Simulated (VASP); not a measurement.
# Fe (P6_3/mmc) in VASP: single point with r2SCAN

Aim: the single point of Fe with r2SCAN.

Program: VASP 6.6.1. These are calculated values, not measurements. Logs are shortened: lines on timing, memory, paths and dates and some standing lists are left out, and cuts for length are marked.

**1. The cell of the first run**

It takes space group P6_3/mmc (No. 194, hexagonal). Conventional cell: a = 2.541 Å, b = 2.541 Å, c = 4.384 Å, α = 90.00°, β = 90.00°, γ = 120.00°. Fe (site symmetry -6m2) has 12 Fe at 2.54 to 2.64 Å within 3.4 Å.

This isn't the form of Fe at room conditions, which is bcc.

**2. Single point, r2SCAN, collinear spin, ferromagnetic start**

Contents of POSCAR:

```
Fe
1.0
    2.5409160341      0.0000000000      0.0000000000
   -1.2704580170      2.2004978344      0.0000000000
    0.0000000000      0.0000000000      4.3840552000
Fe
2
Direct
    0.3333333333      0.6666666667      0.2500000000
    0.6666666667      0.3333333333      0.7500000000
```

Contents of INCAR.step1:

```
SYSTEM = Fe
  PREC = Accurate
  ENCUT = 520
  ISMEAR = 0
  SIGMA = 0.1
  LREAL = .FALSE.
  LASPH = .TRUE.
  NELM = 150
  ISPIN = 2
  MAGMOM = 3.15 3.15
  LMAXMIX = 4
  NBANDS = 19
  GGA = PE
  ALGO = Normal
  EDIFF = 1E-4
  LWAVE = .TRUE.
  LCHARG = .FALSE.
```

Contents of INCAR.step2:

```
SYSTEM = Fe
  PREC = Accurate
  ENCUT = 520
  EDIFF = 1E-6
  ISMEAR = 0
  SIGMA = 0.1
  LREAL = .FALSE.
  LASPH = .TRUE.
  NELM = 150
  ALGO = Normal
  ISIF = 2
  LWAVE = .FALSE.
  LCHARG = .FALSE.
  ISPIN = 2
  MAGMOM = 3.15 3.15
  LORBIT = 11
  LMAXMIX = 4
  METAGGA = R2SCAN
  LMIXTAU = .TRUE.
  NBANDS = 19
  ISTART = 1
```

Contents of KPOINTS:

```
regular mesh
0
G
  18 18 10
  0 0 0
```

Potentials or basis: VASP PAW PBE potentials, release 64 (Fe).

Run with:

```
$ cat potpaw_PBE.64/Fe/POTCAR > POTCAR
$ cp INCAR.step1 INCAR
$ mpirun -np 1 vasp_std > vasp.out
$ cp INCAR.step2 INCAR
$ mpirun -np 1 vasp_std > vasp.out
```

OUTCAR:

```text
SYSTEM = Fe
   PREC = Accurate
   ENCUT = 520
   EDIFF = 1E-6
   ISMEAR = 0
   LREAL = .FALSE.
   LASPH = .TRUE.
   NELM = 150
   ISIF = 2
   ISPIN = 2
   LORBIT = 11
   METAGGA = R2SCAN
   ISTART = 1

 ion  position               nearest neighbor table
   1  0.333  0.667  0.250-   2 2.64   2 2.64   2 2.64   2 2.64   2 2.64   2 2.64
   2  0.667  0.333  0.750-   1 2.64   1 2.64   1 2.64   1 2.64   1 2.64   1 2.64

  LATTYP: Found a hexagonal cell.
 ALAT       =     2.5409160341
 C/A-ratio  =     1.7253837361

  Lattice vectors:

 A1 = (   2.5409160341,   0.0000000000,   0.0000000000)
 A2 = (  -1.2704580170,   2.2004978344,   0.0000000000)
 A3 = (   0.0000000000,   0.0000000000,   4.3840552000)

Analysis of symmetry for initial positions (statically):
=====================================================================
 Subroutine PRICEL returns:
 Original cell was already a primitive cell.

 Routine SETGRP: Setting up the symmetry group for a
 hexagonal supercell.

 Subroutine GETGRP returns: Found 24 space group operations
 (whereof 12 operations were pure point group operations)
 out of a pool of 24 trial point group operations.

The static configuration has the point symmetry D_3d.
 The point group associated with its full space group is D_6h.

Analysis of symmetry for dynamics (positions and initial velocities):
=====================================================================
 Subroutine PRICEL returns:
 Original cell was already a primitive cell.

 Routine SETGRP: Setting up the symmetry group for a
 hexagonal supercell.

 Subroutine GETGRP returns: Found 24 space group operations
 (whereof 12 operations were pure point group operations)
 out of a pool of 24 trial point group operations.

The dynamic configuration has the point symmetry D_3d.
 The point group associated with its full space group is D_6h.

Analysis of structural, dynamic, and magnetic symmetry:
=====================================================================
 Subroutine PRICEL returns:
 Original cell was already a primitive cell.

 Routine SETGRP: Setting up the symmetry group for a
 hexagonal supercell.

 Subroutine GETGRP returns: Found 24 space group operations
 (whereof 12 operations were pure point group operations)
 out of a pool of 24 trial point group operations.

The overall configuration has the point symmetry D_3d.
 The point group associated with its full space group is D_6h.

 Subroutine INISYM returns: Found 24 space group operations
 (whereof 12 operations are pure point group operations),
 and found     1 'primitive' translations

----------------------------------------------------------------------------------------

                                     Primitive cell

  volume of cell :      24.5125

  direct lattice vectors                    reciprocal lattice vectors
     2.540916034  0.000000000  0.000000000     0.393558853  0.227221310  0.000000000
    -1.270458017  2.200497834  0.000000000     0.000000000  0.454442619  0.000000000
     0.000000000  0.000000000  4.384055200     0.000000000  0.000000000  0.228099318

  length of vectors
     2.540916034  2.540916034  4.384055200     0.454442619  0.454442619  0.228099318

  position of ions in fractional coordinates (direct lattice)
     0.333333333  0.666666667  0.250000000
     0.666666667  0.333333333  0.750000000

  ion indices of the primitive-cell ions
   primitive index   ion index
                 1           1
                 2           2

----------------------------------------------------------------------------------------

 KPOINTS: regular mesh

Automatic generation of k-mesh.
 Grid dimensions read from file:
 generate k-points for:   18   18   10

 Generating k-lattice:

  Cartesian coordinates                     Fractional coordinates (reciprocal lattice)
     0.021864381  0.012623406  0.000000000     0.055555556 -0.000000000  0.000000000
     0.000000000  0.025246812  0.000000000     0.000000000  0.055555556  0.000000000
     0.000000000  0.000000000  0.022809932     0.000000000  0.000000000  0.100000000

  Length of vectors
     0.025246812  0.025246812  0.022809932

  Shift w.r.t. Gamma in fractional coordinates (k-lattice)
     0.000000000  0.000000000  0.000000000

 Subroutine IBZKPT returns following result:
 ===========================================

 Found    222 irreducible k-points:

 Following reciprocal coordinates:
            Coordinates               Weight
  0.000000  0.000000  0.000000      1.000000
  0.055556  0.000000  0.000000      6.000000
  0.111111  0.000000  0.000000      6.000000
  0.166667  0.000000  0.000000      6.000000
  0.222222  0.000000  0.000000      6.000000
  0.277778  0.000000  0.000000      6.000000
[... 16 lines left out ...]
  0.333333  0.111111  0.000000     12.000000
  0.388889  0.111111  0.000000     12.000000
 [... further k-points ...]
   k-points           NKPTS =    222   k-points in BZ     NKDIM =    222   number of bands    NBANDS=     19
   number of dos      NEDOS =    301   number of ions     NIONS =      2
   total plane-waves  NPLWV =  14400
   dimension x,y,z NGX =    20 NGY =   20 NGZ =   36
   dimension x,y,z NGXF=    40 NGYF=   40 NGZF=   72
   ions per type =               2
   NGX,Y,Z   is equivalent  to a cutoff of  13.09, 13.09, 13.65 a.u.
   NGXF,Y,Z  is equivalent  to a cutoff of  26.17, 26.17, 27.30 a.u.
 SYSTEM =  Fe
   PREC   = accura    normal or accurate (medium, high low for compatibility)
   ISTART =      1    job   : 0-new  1-cont  2-samecut
   ICHARG =      0    charge: 1-file 2-atom 10-const
   ISPIN  =      2    spin polarized calculation?
   LNONCOLLINEAR =      F non collinear calculations
   LSORBIT =      F    spin-orbit coupling
   LASPH  =      T    aspherical Exc in radial PAW
   ENCUT  =  520.0 eV  38.22 Ry    6.18 a.u.   4.72  4.72  8.15*2*pi/ulx,y,z
   NELM   =    150;   NELMIN=  2; NELMDL=  0     # of ELM steps
   EDIFF  = 0.1E-05   stopping-criterion for ELM
   LREAL  =      F    real-space projection
   EDIFFG = 0.1E-04   stopping-criterion for IOM
   NSW    =      0    number of steps for IOM
   IBRION =     -1    ionic relax: 0-MD 1-quasi-New 2-CG
   NFREE  =      0    steps in history (QN), initial steepest desc. (CG)
   ISIF   =      2    stress and relaxation
   ISYM   =      2    0-nonsym 1-usesym 2-fastsym
   POTIM  = 0.5000    time-step for ionic-motion
   TEBEG  =    0.0;   TEEND  =   0.0 temperature during run
   PSTRESS=    0.0 pullay stress
   NELECT =      16.0000    total number of electrons
   NUPDOWN=      -1.0000    fix difference up-down
   EMIN   =  10.00;   EMAX   =-10.00  energy-range for DOS
   EFERMI =   0.00;   METHOD = LEGACY
   ISMEAR =     0;   SIGMA  =   0.10  broadening in eV -4-tet -1-fermi 0-gaus
   EFERMI_NEDOS =   21; number of points for ismear=-14 and -15
   IALGO  =     38    algorithm
   IMIX   =      4    mixing-type and parameters
     AMIX     =   0.40;   BMIX     =  1.00
     AMIX_MAG =   1.60;   BMIX_MAG =  1.00
  volume/ion in A,a.u.               =      12.26        82.71
  Fermi-wavevector in a.u.,A,eV,Ry     =   1.420100  2.683601 27.438669  2.016685
  Thomas-Fermi vector in A             =   2.541051
   LORBIT       =     11    0 simple, 1 ext, 2 COOP (PROOUT), +10 PAW based schemes
   METAGGA = R2SCAN    functional components
   LHFCALC =     F    Hartree Fock is set to
   AEXX    =    0.0000 exact exchange contribution
   IVDW    =     0    specifies the selected vdW correction
   LEPSILON=     F    determine dielectric tensor
   LRPA    =     F    only Hartree local field effects (RPA)
 spin polarized calculation
 Gauss-broadening in eV      SIGMA  =   0.10
  energy-cutoff  :      520.00
  volume of cell :       24.51
 maximum number of plane-waves:       681
 NGX is ok and might be reduce to    20
   NGX =  9   NGY =  9   NGZ = 17

 number of electron      15.9999994 magnetization       5.6298993

 Free energy of the ion-electron system (eV)
  ---------------------------------------------------
  ext. energy  EPLUGINS =         0.00000000
  ---------------------------------------------------
  free energy    TOTEN  =       -28.39475731 eV

  energy without entropy =      -28.38409130  energy(sigma->0) =      -28.38942431

 E-fermi :   5.5586     XC(G=0): -13.7450

 val. band max:        5.5556214052   @ k =   0.4444   0.0556   0.0000
 cond. band min:       5.5591555749   @ k =   0.4444   0.1111   0.1000
 fundamental gap:      0.0035341698
 Fermi energy:         5.5585828180

 spin component 1

 k-point     1 :       0.0000    0.0000    0.0000
  band No.  band energies     occupation
      1      -3.2893      1.00000
      2       0.0285      1.00000
      3       2.1364      1.00000
      4       2.2137      1.00000
      5       2.2137      1.00000
      6       2.4398      1.00000
[... 11 lines left out ...]
     18      30.1046      0.00000
     19      31.0411      0.00000
[... 485 lines left out ...]
 k-point    24 :       0.3889    0.1111    0.0000
  band No.  band energies     occupation
      1       0.4226      1.00000
      2       0.4610      1.00000
      3       0.5508      1.00000
      4       1.9619      1.00000
      5       2.1185      1.00000
      6       2.3687      1.00000
[... 11 lines left out ...]
     18      24.9138      0.00000
     19      26.8865      0.00000

 [... further k-points ...]

 spin component 2

 k-point     1 :       0.0000    0.0000    0.0000
  band No.  band energies     occupation
      1      -3.6543      1.00000
      2       1.4264      1.00000
      3       4.2082      1.00000
      4       4.9964      1.00000
      5       5.8942      0.00000
      6       5.8942      0.00000
[... 11 lines left out ...]
     18      31.8578      0.00000
     19      32.4470      0.00000
[... 485 lines left out ...]
 k-point    24 :       0.3889    0.1111    0.0000
  band No.  band energies     occupation
      1       1.9277      1.00000
      2       2.9519      1.00000
      3       3.4259      1.00000
      4       3.8194      1.00000
      5       5.5953      0.30157
      6       5.7077      0.01748
[... 11 lines left out ...]
     18      25.3334      0.00000
     19      28.3205      0.00000

 [... further k-points ...]

------------------------ aborting loop because EDIFF is reached ----------------------------------------

  FORCE on cell =-STRESS in cart. coord.  units (eV):
  Direction    XX          YY          ZZ          XY          YZ          ZX
  --------------------------------------------------------------------------------------
  -------------------------------------------------------------------------------------
  Total       -0.0722536     -0.0722536     -0.0132629     -0.0000000      0.0000000      0.0000000
  in kB       -4.7226182     -4.7226182     -0.8668843     -0.0000000      0.0000000      0.0000000
  external PRESSURE =      -3.4373735 kB  Pullay stress =       0.0000000 kB

 VOLUME and BASIS-vectors are now :
 -----------------------------------------------------------------------------
  energy-cutoff  :      520.00
  volume of cell :       24.51
      direct lattice vectors                 reciprocal lattice vectors
     2.540916034  0.000000000  0.000000000     0.393558853  0.227221310  0.000000000
    -1.270458017  2.200497834  0.000000000     0.000000000  0.454442619  0.000000000
     0.000000000  0.000000000  4.384055200     0.000000000  0.000000000  0.228099318

 POSITION                                       TOTAL-FORCE (eV/Angst)
 -----------------------------------------------------------------------------------
     -0.00000      1.46700      1.09601        -0.000000      0.000000      0.000000
      1.27046      0.73350      3.28804         0.000000     -0.000000      0.000000
 -----------------------------------------------------------------------------------
    total drift:                                0.000000     -0.000000     -0.000000

  FREE ENERGIE OF THE ION-ELECTRON SYSTEM (eV)
  ---------------------------------------------------
  free  energy   TOTEN  =       -28.3947573119 eV

  energy  without entropy=      -28.3840912991  energy(sigma->0) =      -28.38942431

 total charge

# of ion       s       p       d       tot
------------------------------------------
    1        0.479   0.516   6.140   7.135
    2        0.479   0.516   6.140   7.135
--------------------------------------------------
tot          0.957   1.032  12.280  14.269

 magnetization (x)

# of ion       s       p       d       tot
------------------------------------------
    1       -0.007  -0.071   2.935   2.856
    2       -0.007  -0.071   2.935   2.856
--------------------------------------------------
tot         -0.014  -0.143   5.870   5.713
```

Run time: 20 min. Hardware: 1 thread of Intel Xeon 8259CL, shared host; peak memory 0.27 GiB.

Results:

| Quantity | Value |
| --- | --- |
| Free energy | -28.3948 eV |
| Pressure | -0.3 GPa |
| Net moment | 5.63 μB per cell |
| Site moments | Fe +2.86 μB |
| Valence electrons inside the program's atomic spheres | Fe 7.13 |

Levels at points of the mesh, in eV from the Fermi level:
Spin up:
```tsv
k point	band 9	band 10	band 11	band 12	band 13	band 14
(0.00, 0.00, 0.00)	-2.68	-1.86	-1.86	-0.98	4.76	21.95
(0.50, 0.00, 0.00)	-1.40	-1.30	0.93	2.93	8.50	9.12
(0.00, 0.00, 0.50)	-2.13	-2.13	-2.13	-2.13	12.47	12.47
(0.50, 0.00, 0.50)	-1.34	-1.34	1.25	1.25	6.58	6.58
```
Spin down:
| k point | band 2 | band 3 | band 4 | band 5 | band 6 | band 7 | band 8 | band 9 |
| --- | --- | --- | --- | --- | --- | --- | --- | --- |
| (0.00, 0.00, 0.00) | -4.13 | -1.35 | -0.56 | 0.34 | 0.34 | 0.66 | 0.66 | 1.94 |
| (0.50, 0.00, 0.00) | -2.96 | -2.24 | -1.69 | -0.02 | 0.11 | 0.89 | 2.80 | 2.92 |
| (0.00, 0.00, 0.50) | -7.09 | -1.22 | -1.22 | 0.38 | 0.38 | 0.38 | 0.38 | 2.58 |
| (0.50, 0.00, 0.50) | -3.30 | -1.65 | -1.65 | 0.43 | 0.43 | 1.87 | 1.87 | 2.87 |

Caveat: the PAW data sets were made with another functional, which shifts forces and pressure a little.
